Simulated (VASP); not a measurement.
# Al (P6_3/mmc) in VASP: single point with PBEsol

Aim: the single point of Al with PBEsol.

Program: VASP 6.6.1. These are calculated values, not measurements. Logs are shortened: lines on timing, memory, paths and dates and some standing lists are left out, and cuts for length are marked.

### 1 The cell of the first run

It takes space group P6_3/mmc (No. 194, hexagonal). The conventional cell has a = 2.640 Å, b = 2.640 Å, c = 4.098 Å, α = 90.00°, β = 90.00°, γ = 120.00°. Within 3.4 Å of Al (site symmetry -6m2) lie 12 Al at 2.55 to 2.64 Å.

This isn't the form of Al at room conditions, which is fcc.

### 2 Single point, PBEsol

Contents of INCAR:

```
SYSTEM = Al
PREC = Accurate ; ENCUT = 500
EDIFF = 1E-6 ; ISMEAR = 0
SIGMA = 0.1 ; LREAL = .FALSE.
LASPH = .TRUE. ; NELM = 120
ALGO = Normal ; ISIF = 2
LWAVE = .FALSE. ; LCHARG = .FALSE.
GGA = PS ; NBANDS = 10
GGA_COMPAT = .FALSE.
```

Contents of KPOINTS:

```
Automatic mesh
0
G
  6 6 4
  0 0 0
```

Contents of POSCAR:

```
Al
1.0
    2.6395769422      0.0000000000      0.0000000000
   -1.3197884711      2.2859406872      0.0000000000
    0.0000000000      0.0000000000      4.0983948487
Al
2
Direct
    0.3333333333      0.6666666667      0.2500000000
    0.6666666667      0.3333333333      0.7500000000
```

Potentials or basis: VASP PAW PBE potentials, release 64 (Al).

Started as:

```bash
cat potpaw_PBE.64/Al/POTCAR > POTCAR
mpirun -np 1 vasp_std > vasp.out
```

OUTCAR:

```text
SYSTEM = Al
   PREC = Accurate
   ENCUT = 500
   EDIFF = 1E-6
   ISMEAR = 0
   LREAL = .FALSE.
   LASPH = .TRUE.
   NELM = 120
   ISIF = 2
   GGA = PS

 ion  position               nearest neighbor table
   1  0.333  0.667  0.250-   2 2.55   2 2.55   2 2.55   2 2.55   2 2.55   2 2.55
   2  0.667  0.333  0.750-   1 2.55   1 2.55   1 2.55   1 2.55   1 2.55   1 2.55

  LATTYP: Found a hexagonal cell.
 ALAT       =     2.6395769422
 C/A-ratio  =     1.5526711054

  Lattice vectors:

 A1 = (   2.6395769422,   0.0000000000,   0.0000000000)
 A2 = (  -1.3197884711,   2.2859406872,   0.0000000000)
 A3 = (   0.0000000000,   0.0000000000,   4.0983948487)

Analysis of symmetry for initial positions (statically):
=====================================================================
 Subroutine PRICEL returns:
 Original cell was already a primitive cell.

 Routine SETGRP: Setting up the symmetry group for a
 hexagonal supercell.

 Subroutine GETGRP returns: Found 24 space group operations
 (whereof 12 operations were pure point group operations)
 out of a pool of 24 trial point group operations.

The static configuration has the point symmetry D_3d.
 The point group associated with its full space group is D_6h.

Analysis of symmetry for dynamics (positions and initial velocities):
=====================================================================
 Subroutine PRICEL returns:
 Original cell was already a primitive cell.

 Routine SETGRP: Setting up the symmetry group for a
 hexagonal supercell.

 Subroutine GETGRP returns: Found 24 space group operations
 (whereof 12 operations were pure point group operations)
 out of a pool of 24 trial point group operations.

The dynamic configuration has the point symmetry D_3d.
 The point group associated with its full space group is D_6h.

 Subroutine INISYM returns: Found 24 space group operations
 (whereof 12 operations are pure point group operations),
 and found     1 'primitive' translations

----------------------------------------------------------------------------------------

                                     Primitive cell

  volume of cell :      24.7294

  direct lattice vectors                    reciprocal lattice vectors
     2.639576942  0.000000000  0.000000000     0.378848589  0.218728335  0.000000000
    -1.319788471  2.285940687  0.000000000     0.000000000  0.437456670  0.000000000
     0.000000000  0.000000000  4.098394849     0.000000000  0.000000000  0.243997964

  length of vectors
     2.639576942  2.639576942  4.098394849     0.437456670  0.437456670  0.243997964

  position of ions in fractional coordinates (direct lattice)
     0.333333333  0.666666667  0.250000000
     0.666666667  0.333333333  0.750000000

  ion indices of the primitive-cell ions
   primitive index   ion index
                 1           1
                 2           2

----------------------------------------------------------------------------------------

 KPOINTS: Automatic mesh

Automatic generation of k-mesh.
 Grid dimensions read from file:
 generate k-points for:    6    6    4

 Generating k-lattice:

  Cartesian coordinates                     Fractional coordinates (reciprocal lattice)
     0.063141431  0.036454722  0.000000000     0.166666667  0.000000000  0.000000000
     0.000000000  0.072909445  0.000000000     0.000000000  0.166666667  0.000000000
     0.000000000  0.000000000  0.060999491     0.000000000  0.000000000  0.250000000

  Length of vectors
     0.072909445  0.072909445  0.060999491

  Shift w.r.t. Gamma in fractional coordinates (k-lattice)
     0.000000000  0.000000000  0.000000000

 Subroutine IBZKPT returns following result:
 ===========================================

 Found     21 irreducible k-points:

 Following reciprocal coordinates:
            Coordinates               Weight
  0.000000  0.000000  0.000000      1.000000
  0.166667  0.000000  0.000000      6.000000
  0.333333  0.000000  0.000000      6.000000
  0.500000 -0.000000  0.000000      3.000000
  0.166667  0.166667  0.000000      6.000000
  0.333333  0.166667  0.000000     12.000000
[... 13 lines left out ...]
  0.333333  0.166667  0.500000     12.000000
  0.333333  0.333333  0.500000      2.000000
   k-points           NKPTS =     21   k-points in BZ     NKDIM =     21   number of bands    NBANDS=     10
   number of dos      NEDOS =    301   number of ions     NIONS =      2
   total plane-waves  NPLWV =  12000
   dimension x,y,z NGX =    20 NGY =   20 NGZ =   30
   dimension x,y,z NGXF=    40 NGYF=   40 NGZF=   60
   ions per type =               2
   NGX,Y,Z   is equivalent  to a cutoff of  12.60, 12.60, 12.17 a.u.
   NGXF,Y,Z  is equivalent  to a cutoff of  25.19, 25.19, 24.34 a.u.
 SYSTEM =  Al
   PREC   = accura    normal or accurate (medium, high low for compatibility)
   ISTART =      0    job   : 0-new  1-cont  2-samecut
   ICHARG =      2    charge: 1-file 2-atom 10-const
   ISPIN  =      1    spin polarized calculation?
   LNONCOLLINEAR =      F non collinear calculations
   LSORBIT =      F    spin-orbit coupling
   LASPH  =      T    aspherical Exc in radial PAW
   ENCUT  =  500.0 eV  36.75 Ry    6.06 a.u.   4.81  4.81  7.47*2*pi/ulx,y,z
   NELM   =    120;   NELMIN=  2; NELMDL= -5     # of ELM steps
   EDIFF  = 0.1E-05   stopping-criterion for ELM
   LREAL  =      F    real-space projection
   EDIFFG = 0.1E-04   stopping-criterion for IOM
   NSW    =      0    number of steps for IOM
   IBRION =     -1    ionic relax: 0-MD 1-quasi-New 2-CG
   NFREE  =      0    steps in history (QN), initial steepest desc. (CG)
   ISIF   =      2    stress and relaxation
   ISYM   =      2    0-nonsym 1-usesym 2-fastsym
   POTIM  = 0.5000    time-step for ionic-motion
   TEBEG  =    0.0;   TEEND  =   0.0 temperature during run
   PSTRESS=    0.0 pullay stress
   NELECT =       6.0000    total number of electrons
   NUPDOWN=      -1.0000    fix difference up-down
   EMIN   =  10.00;   EMAX   =-10.00  energy-range for DOS
   EFERMI =   0.00;   METHOD = LEGACY
   ISMEAR =     0;   SIGMA  =   0.10  broadening in eV -4-tet -1-fermi 0-gaus
   EFERMI_NEDOS =   21; number of points for ismear=-14 and -15
   IALGO  =     38    algorithm
   IMIX   =      4    mixing-type and parameters
     AMIX     =   0.40;   BMIX     =  1.00
     AMIX_MAG =   1.60;   BMIX_MAG =  1.00
  volume/ion in A,a.u.               =      12.36        83.44
  Fermi-wavevector in a.u.,A,eV,Ry     =   1.021067  1.929537 14.185131  1.042578
  Thomas-Fermi vector in A             =   2.154671
   LORBIT       =      0    0 simple, 1 ext, 2 COOP (PROOUT), +10 PAW based schemes
   GGA     = PS    functional components
   LHFCALC =     F    Hartree Fock is set to
   AEXX    =    0.0000 exact exchange contribution
   IVDW    =     0    specifies the selected vdW correction
   LEPSILON=     F    determine dielectric tensor
   LRPA    =     F    only Hartree local field effects (RPA)
 non-spin polarized calculation
 Gauss-broadening in eV      SIGMA  =   0.10
  energy-cutoff  :      500.00
  volume of cell :       24.73
 maximum number of plane-waves:       640
 NGX is ok and might be reduce to    20

 number of electron       6.0000000 magnetization

 Free energy of the ion-electron system (eV)
  ---------------------------------------------------
  ext. energy  EPLUGINS =         0.00000000
  ---------------------------------------------------
  free energy    TOTEN  =        -7.29566442 eV

  energy without entropy =       -7.29327754  energy(sigma->0) =       -7.29447098

 E-fermi :  11.4526     XC(G=0): -11.3600

 val. band max:       11.3177434128   @ k =   0.3333   0.1667   0.0000
 cond. band min:      11.4796426240   @ k =   0.3333   0.3333   0.2500
 fundamental gap:      0.1618992112
 Fermi energy:        11.4525648300

 k-point     1 :       0.0000    0.0000    0.0000
  band No.  band energies     occupation
      1      -1.9694      2.00000
      2       5.9082      2.00000
      3       7.1704      2.00000
      4      23.1823      0.00000
      5      23.1823      0.00000
      6      23.4641      0.00000
      7      23.4641      0.00000
      8      25.3878      0.00000
      9      27.7372      0.00000
     10      29.0010      0.00000

 k-point     2 :       0.1667    0.0000    0.0000
  band No.  band energies     occupation
      1      -1.1875      2.00000
      2       6.6092      2.00000
      3       7.8834      2.00000
      4      16.6741      0.00000
      5      20.1903      0.00000
      6      21.2362      0.00000
      7      23.5332      0.00000
      8      25.9172      0.00000
      9      26.6412      0.00000
     10      27.0588      0.00000

 k-point     3 :       0.3333    0.0000    0.0000
  band No.  band energies     occupation
      1       1.1227      2.00000
      2       8.7197      2.00000
      3       9.0801      2.00000
      4      11.2899      1.97860
      5      17.2573      0.00000
      6      17.5602      0.00000
      7      18.3169      0.00000
      8      22.1328      0.00000
      9      24.4745      0.00000
     10      26.6114      0.00000

 k-point     4 :       0.5000   -0.0000    0.0000
  band No.  band energies     occupation
      1       4.8032      2.00000
      2       4.8967      2.00000
      3      12.0234      0.00000
      4      12.5213      0.00000
      5      13.6108      0.00000
      6      13.8357      0.00000
      7      17.6956      0.00000
      8      20.8054      0.00000
      9      23.7272      0.00000
     10      26.1660      0.00000
[... 183 lines left out ...]
 k-point    19 :       0.1667    0.1667    0.5000
  band No.  band energies     occupation
      1       2.4804      2.00000
      2       2.4804      2.00000
      3      14.9152      0.00000
      4      14.9152      0.00000
      5      15.9533      0.00000
      6      15.9533      0.00000
      7      19.7616      0.00000
      8      19.7616      0.00000
      9      28.3001      0.00000
     10      28.3008      0.00000

 k-point    20 :       0.3333    0.1667    0.5000
  band No.  band energies     occupation
      1       5.4048      2.00000
      2       5.4048      2.00000
      3       9.9052      2.00000
      4       9.9052      2.00000
      5      14.4049      0.00000
      6      14.4049      0.00000
      7      22.0208      0.00000
      8      22.0208      0.00000
      9      25.5379      0.00000
     10      25.5379      0.00000

 k-point    21 :       0.3333    0.3333    0.5000
  band No.  band energies     occupation
      1       8.1208      2.00000
      2       8.1208      2.00000
      3       8.9552      2.00000
      4       8.9552      2.00000
      5      10.6563      2.00000
      6      10.6563      2.00000
      7      25.1419      0.00000
      8      25.1419      0.00000
      9      25.2275      0.00000
     10      25.2275      0.00000

------------------------ aborting loop because EDIFF is reached ----------------------------------------

  FORCE on cell =-STRESS in cart. coord.  units (eV):
  Direction    XX          YY          ZZ          XY          YZ          ZX
  --------------------------------------------------------------------------------------
  -------------------------------------------------------------------------------------
  Total        6.0224076      6.0224076      7.1007738     -0.0000000      0.0000000      0.0000000
  in kB      390.1823718    390.1823718    460.0480376     -0.0000000      0.0000000      0.0000000
  external PRESSURE =     413.4709271 kB  Pullay stress =       0.0000000 kB

 VOLUME and BASIS-vectors are now :
 -----------------------------------------------------------------------------
  energy-cutoff  :      500.00
  volume of cell :       24.73
      direct lattice vectors                 reciprocal lattice vectors
     2.639576942  0.000000000  0.000000000     0.378848589  0.218728335  0.000000000
    -1.319788471  2.285940687  0.000000000     0.000000000  0.437456670  0.000000000
     0.000000000  0.000000000  4.098394849     0.000000000  0.000000000  0.243997964

 POSITION                                       TOTAL-FORCE (eV/Angst)
 -----------------------------------------------------------------------------------
     -0.00000      1.52396      1.02460         0.000000      0.000000      0.000000
      1.31979      0.76198      3.07380        -0.000000      0.000000      0.000000
 -----------------------------------------------------------------------------------
    total drift:                               -0.000000      0.000000     -0.000000

  FREE ENERGIE OF THE ION-ELECTRON SYSTEM (eV)
  ---------------------------------------------------
  free  energy   TOTEN  =        -7.2956644247 eV

  energy  without entropy=       -7.2932775401  energy(sigma->0) =       -7.29447098
```

Wall time 3.7 s (1 thread of Intel Xeon 8481C, shared host); peak memory 0.12 GiB.

Results:

| Property | Result |
| --- | --- |
| Free energy | -7.2957 eV |
| Pressure | 41.3 GPa |
| Band gap on the k mesh | zero (bands 3 and 4 overlap by 9.17 eV) |

Caveat: the k points lie up to 0.46 Å⁻¹ apart, too coarse for converged energies and pressures of a metal; the PAW data sets were made with another functional, which shifts forces and pressure a little.

The gap in the log of VASP goes by the Fermi energy; the results here count the filled bands.